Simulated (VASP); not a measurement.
# Li2O in VASP: further runs, part 3 of 3

VASP 6.6.1. Earlier steps stand in the parts before.

### 5 Single point, PBEsol (volume scaled by 1.06)

Contents of INCAR:

```
ALGO = Normal
EDIFF = 1E-6
ENCUT = 750
GGA = PS
GGA_COMPAT = F
ISIF = 2
ISMEAR = -1
LASPH = T
LCHARG = F
LREAL = F
LWAVE = F
NBANDS = 13
NELM = 120
PREC = Accurate
SIGMA = 0.03
```

Contents of KPOINTS:

```
k-points
0
Gamma
  9 9 9
```

Contents of POSCAR:

```
Li2O
1.0
    0.0000000000      2.3547958134      2.3547958134
    2.3547958134      0.0000000000      2.3547958134
    2.3547958134      2.3547958134      0.0000000000
Li O
2 1
Direct
    0.2500000000      0.2500000000      0.2500000000
    0.7500000000      0.7500000000      0.7500000000
    0.0000000000      0.0000000000      0.0000000000
```

Potentials or basis: VASP PAW PBE potentials, release 64 (Li_sv, O).

The run is started by

```sh
$ cat potpaw_PBE.64/Li_sv/POTCAR potpaw_PBE.64/O/POTCAR > POTCAR
$ mpirun -np 1 vasp_std > vasp.out
```

OUTCAR:

```text
EDIFF = 1E-6
   ENCUT = 750
   GGA = PS
   ISIF = 2
   ISMEAR = -1
   LASPH = T
   LREAL = F
   NELM = 120
   PREC = Accurate

 ion  position               nearest neighbor table
   1  0.250  0.250  0.250-   3 2.04   3 2.04   3 2.04   3 2.04   2 2.35   2 2.35   2 2.35   2 2.35
                             2 2.35   2 2.35
   2  0.750  0.750  0.750-   3 2.04   3 2.04   3 2.04   3 2.04   1 2.35   1 2.35   1 2.35   1 2.35
                             1 2.35   1 2.35
   3  0.000  0.000  0.000-   2 2.04   2 2.04   2 2.04   1 2.04   2 2.04   1 2.04   1 2.04   1 2.04

  LATTYP: Found a face centered cubic cell.
 ALAT       =     4.7095916268

  Lattice vectors:

 A1 = (   0.0000000000,   2.3547958134,   2.3547958134)
 A2 = (   2.3547958134,   0.0000000000,   2.3547958134)
 A3 = (   2.3547958134,   2.3547958134,   0.0000000000)

Analysis of symmetry for initial positions (statically):
=====================================================================
 Subroutine PRICEL returns:
 Original cell was already a primitive cell.

 Routine SETGRP: Setting up the symmetry group for a
 face centered cubic supercell.

 Subroutine GETGRP returns: Found 48 space group operations
 (whereof 48 operations were pure point group operations)
 out of a pool of 48 trial point group operations.

The static configuration has the point symmetry O_h .

Analysis of symmetry for dynamics (positions and initial velocities):
=====================================================================
 Subroutine PRICEL returns:
 Original cell was already a primitive cell.

 Routine SETGRP: Setting up the symmetry group for a
 face centered cubic supercell.

 Subroutine GETGRP returns: Found 48 space group operations
 (whereof 48 operations were pure point group operations)
 out of a pool of 48 trial point group operations.

The dynamic configuration has the point symmetry O_h .

 Subroutine INISYM returns: Found 48 space group operations
 (whereof 48 operations are pure point group operations),
 and found     1 'primitive' translations

----------------------------------------------------------------------------------------

                                     Primitive cell

  volume of cell :      26.1150

  direct lattice vectors                    reciprocal lattice vectors
     0.000000000  2.354795813  2.354795813    -0.212332635  0.212332635  0.212332635
     2.354795813  0.000000000  2.354795813     0.212332635 -0.212332635  0.212332635
     2.354795813  2.354795813  0.000000000     0.212332635  0.212332635 -0.212332635

  length of vectors
     3.330184176  3.330184176  3.330184176     0.367770912  0.367770912  0.367770912

  position of ions in fractional coordinates (direct lattice)
     0.250000000  0.250000000  0.250000000
     0.750000000  0.750000000  0.750000000
     0.000000000  0.000000000  0.000000000

  ion indices of the primitive-cell ions
   primitive index   ion index
                 1           1
                 2           2
                 3           3

----------------------------------------------------------------------------------------

 KPOINTS: k-points

Automatic generation of k-mesh.
 Grid dimensions read from file:
 generate k-points for:    9    9    9

 Generating k-lattice:

[... 21 lines left out ...]
  0.333333  0.000000  0.000000      8.000000
  0.444444  0.000000  0.000000      8.000000
  0.111111  0.111111  0.000000      6.000000
[... 16 lines left out ...]
 -0.333333  0.333333  0.000000     12.000000
  0.444444  0.444444  0.000000      6.000000
 [... further k-points ...]
   k-points           NKPTS =     35   k-points in BZ     NKDIM =     35   number of bands    NBANDS=     13
   number of dos      NEDOS =    301   number of ions     NIONS =      3
   total plane-waves  NPLWV =  27000
   dimension x,y,z NGX =    30 NGY =   30 NGZ =   30
   dimension x,y,z NGXF=    60 NGYF=   60 NGZF=   60
   ions per type =               2   1
   NGX,Y,Z   is equivalent  to a cutoff of  14.98, 14.98, 14.98 a.u.
   NGXF,Y,Z  is equivalent  to a cutoff of  29.95, 29.95, 29.95 a.u.
 SYSTEM =  unknown system
   PREC   = accura    normal or accurate (medium, high low for compatibility)
   ISTART =      0    job   : 0-new  1-cont  2-samecut
   ICHARG =      2    charge: 1-file 2-atom 10-const
   ISPIN  =      1    spin polarized calculation?
   LNONCOLLINEAR =      F non collinear calculations
   LSORBIT =      F    spin-orbit coupling
   LASPH  =      T    aspherical Exc in radial PAW
   ENCUT  =  750.0 eV  55.12 Ry    7.42 a.u.   7.44  7.44  7.44*2*pi/ulx,y,z
   NELM   =    120;   NELMIN=  2; NELMDL= -5     # of ELM steps
   EDIFF  = 0.1E-05   stopping-criterion for ELM
   LREAL  =      F    real-space projection
[... 7 lines left out ...]
   TEBEG  =    0.0;   TEEND  =   0.0 temperature during run
   PSTRESS=    0.0 pullay stress
   NELECT =      12.0000    total number of electrons
   NUPDOWN=      -1.0000    fix difference up-down
   EMIN   =  10.00;   EMAX   =-10.00  energy-range for DOS
   EFERMI =   0.00;   METHOD = LEGACY
   ISMEAR =    -1;   SIGMA  =   0.03  broadening in eV -4-tet -1-fermi 0-gaus
   EFERMI_NEDOS =   21; number of points for ismear=-14 and -15
   IALGO  =     38    algorithm
   IMIX   =      4    mixing-type and parameters
     AMIX     =   0.40;   BMIX     =  1.00
     AMIX_MAG =   1.60;   BMIX_MAG =  1.00
  volume/ion in A,a.u.               =       8.70        58.74
  Fermi-wavevector in a.u.,A,eV,Ry     =   1.263297  2.387284 21.713787  1.595918
  Thomas-Fermi vector in A             =   2.396661
   LORBIT       =      0    0 simple, 1 ext, 2 COOP (PROOUT), +10 PAW based schemes
   GGA     = PS    functional components
   LHFCALC =     F    Hartree Fock is set to
   AEXX    =    0.0000 exact exchange contribution
   IVDW    =     0    specifies the selected vdW correction
   LEPSILON=     F    determine dielectric tensor
   LRPA    =     F    only Hartree local field effects (RPA)
 non-spin polarized calculation
  energy-cutoff  :      750.00
  volume of cell :       26.11
 maximum number of plane-waves:      1243
 NGX is ok and might be reduce to    30
   NGX = 15   NGY = 15   NGZ = 15

 number of electron      11.9999996 magnetization

 Free energy of the ion-electron system (eV)
  ---------------------------------------------------
  ext. energy  EPLUGINS =         0.00000000
  ---------------------------------------------------
  free energy    TOTEN  =       -14.72005656 eV

  energy without entropy =      -14.72005656  energy(sigma->0) =      -14.72005656

 E-fermi :   1.5651     XC(G=0):  -9.6765

 val. band max:        0.9281007977   @ k =   0.0000   0.0000   0.0000
 cond. band min:       5.6743784998   @ k =   0.0000   0.0000   0.0000
 fundamental gap:      4.7462777021
 Fermi energy:         1.5651183240

 k-point     1 :       0.0000    0.0000    0.0000
  band No.  band energies     occupation
      1     -41.4568      2.00000
      2     -41.1662      2.00000
      3     -14.3331      2.00000
      4       0.9281      2.00000
      5       0.9281      2.00000
      6       0.9281      2.00000
      7       5.6744      0.00000
      8      12.4158      0.00000
      9      12.4158      0.00000
     10      12.4158      0.00000
     11      19.1699      0.00000
     12      19.1699      0.00000
     13      19.1699      0.00000
[... 354 lines left out ...]
  band No.  band energies     occupation
      1     -41.3471      2.00000
      2     -41.2464      2.00000
      3     -14.0739      2.00000
      4      -0.6184      2.00000
      5      -0.3433      2.00000
      6      -0.3433      2.00000
      7       5.7382      0.00000
      8      13.7534      0.00000
      9      13.7534      0.00000
     10      14.6953      0.00000
     11      15.7912      0.00000
     12      20.0515      0.00000
     13      23.5226      0.00000

 [... further k-points ...]

------------------------ aborting loop because EDIFF is reached ----------------------------------------

  FORCE on cell =-STRESS in cart. coord.  units (eV):
  Direction    XX          YY          ZZ          XY          YZ          ZX
  --------------------------------------------------------------------------------------
  -------------------------------------------------------------------------------------
  Total       -0.9673374     -0.9673374     -0.9673374      0.0000000      0.0000000      0.0000000
  in kB      -59.3470045    -59.3470045    -59.3470045      0.0000000      0.0000000      0.0000000
  external PRESSURE =     -59.3470045 kB  Pullay stress =       0.0000000 kB

 VOLUME and BASIS-vectors are now :
 -----------------------------------------------------------------------------
  energy-cutoff  :      750.00
  volume of cell :       26.11
      direct lattice vectors                 reciprocal lattice vectors
     0.000000000  2.354795813  2.354795813    -0.212332635  0.212332635  0.212332635
     2.354795813  0.000000000  2.354795813     0.212332635 -0.212332635  0.212332635
     2.354795813  2.354795813  0.000000000     0.212332635  0.212332635 -0.212332635

 POSITION                                       TOTAL-FORCE (eV/Angst)
 -----------------------------------------------------------------------------------
      1.17740      1.17740      1.17740         0.000000      0.000000      0.000000
      3.53219      3.53219      3.53219        -0.000000     -0.000000     -0.000000
      0.00000      0.00000      0.00000         0.000000     -0.000000      0.000000
 -----------------------------------------------------------------------------------
    total drift:                                0.000000     -0.000000      0.000000

  FREE ENERGIE OF THE ION-ELECTRON SYSTEM (eV)
  ---------------------------------------------------
  free  energy   TOTEN  =       -14.7200565598 eV

  energy  without entropy=      -14.7200565598  energy(sigma->0) =      -14.72005656
```

stdout:

```text
POSCAR found type information on POSCAR LiO
 POSCAR found :  2 types and       3 ions
 scaLAPACK will be used
 -----------------------------------------------------------------------------
|                                                                             |
|                                                                             |
|     You enforced a specific xc type in the INCAR file but a different       |
|     I HOPE YOU KNOW WHAT YOU ARE DOING!                                     |
|                                                                             |
 -----------------------------------------------------------------------------

 LDA part: xc-table for (Slater+PW92), standard interpolation
 POSCAR, INCAR and KPOINTS ok, starting setup
 FFT: planning ... GRIDC
 FFT: planning ... GRID_SOFT
 FFT: planning ... GRID
 WAVECAR not read
 entering main loop
```

Run time: 16 s. Hardware: 1 thread of Intel Xeon Platinum 8259CL at 2.50GHz (Skylake/Cascade Lake), shared host; peak memory 0.16 GiB.

What came out:

| Item | Value |
| --- | --- |
| Free energy | -14.7201 eV |
| Pressure | -5.9 GPa |
| Band gap on the k mesh | 4.75 eV, direct |

Levels at points of the mesh, in eV from the valence-band top:
| k point | band 2 | band 3 | band 4 | band 5 | band 6 | band 7 | band 8 | band 9 | band 10 | band 11 |
| --- | --- | --- | --- | --- | --- | --- | --- | --- | --- | --- |
| (0.00, 0.00, 0.00) | -42.09 | -15.26 | 0.00 | 0.00 | 0.00 | 4.75 | 11.49 | 11.49 | 11.49 | 18.24 |

Caveat: the PAW data sets were made with another functional, which shifts forces and pressure a little. A k mesh can miss the band edges.

### 6 Single point, PBEsol (zz strain of -2 %)

Contents of INCAR:

```
SYSTEM = Li2O
ALGO     = Normal         ! electronic algorithm
EDIFF    = 1E-6           ! SCF threshold, eV
ENCUT    = 750            ! plane-wave cutoff, eV
GGA      = PS             ! functional
GGA_COMPAT= .FALSE.      
ISIF     = 2              ! what is computed and relaxed
ISMEAR   = -1             ! smearing method
LASPH    = .TRUE.         ! aspherical terms in the spheres
LCHARG   = .FALSE.        ! write CHGCAR
LREAL    = .FALSE.        ! projectors in reciprocal space
LWAVE    = .FALSE.        ! write WAVECAR
NBANDS   = 13             ! bands
NELM     = 120            ! most SCF steps
PREC     = Accurate       ! precision mode
SIGMA    = 0.03           ! smearing width, eV
```

Contents of KPOINTS:

```
k-points
0
G
  9 9 9
  0 0 0
```

Contents of POSCAR:

```
Li2O
1.0
    0.0000000000      2.3095000000      2.2633100000
    2.3095000000      0.0000000000      2.2633100000
    2.3095000000      2.3095000000      0.0000000000
Li O
2 1
Direct
    0.2500000000      0.2500000000      0.2500000000
    0.7500000000      0.7500000000      0.7500000000
    0.0000000000      0.0000000000      0.0000000000
```

Potentials or basis: VASP PAW PBE potentials, release 64 (Li_sv, O).

The run is started by

```sh
$ cat potpaw_PBE.64/Li_sv/POTCAR potpaw_PBE.64/O/POTCAR > POTCAR
$ mpirun -np 1 vasp_std > vasp.out
```

Run time: 31 s. Hardware: 1 thread of Intel Xeon Platinum 8259CL at 2.50GHz (Skylake/Cascade Lake), shared host; peak memory 0.18 GiB.

It converged, with:

```
Free energy            : -14.7532 eV
Pressure               : -0.3 GPa
Band gap on the k mesh : 4.89 eV, indirect (least direct gap 5.27 eV)
```

Stress tensor (GPa, compression positive):
```
-1.59  0.00  0.00
 0.00 -1.59  0.00
 0.00  0.00  2.15
```

Levels at points of the mesh, in eV from the valence-band top:
```tsv
k point	band 3	band 4	band 5	band 6	band 7	band 8	band 9	band 10
(0.00, 0.00, 0.00)	-15.43	-0.06	-0.06	0.00	5.27	11.76	11.94	11.94
```

Caveat: the cell differs from its parent crystal (zz strain of -2 %); the PAW data sets were made with another functional, which shifts forces and pressure a little. A k mesh can miss the band edges.

### 7 The runs side by side

```csv
cell,gap on the mesh (eV),pressure (GPa)
"a = 3.222 Å, angles 60.0°, 3 atoms",5.01,1.4
"a = 3.255 Å, angles 60.0°, 3 atoms",4.95,-1.2
"a = 3.288 Å, angles 60.0°, 3 atoms",4.89,-3.4
"a = 3.330 Å, angles 60.0°, 3 atoms",4.75,-5.9
"a = 3.234, b = 3.234, c = 3.266 Å, angles 59.7, 59.7, 60.7°, 3 atoms",4.89,-0.3
```

Alike in all rows: task single point; level PBEsol; potentials or basis VASP PAW PBE potentials, release 64 (Li_sv, O); no spin polarisation; k mesh 9 × 9 × 9; cutoff (eV) 750; smearing fermi-dirac 0.03 eV.

Caveats: the PAW data sets were made with another functional, which shifts forces and pressure a little.

Total energies depend on the potentials used, so only differences within one code and one set of settings carry meaning.
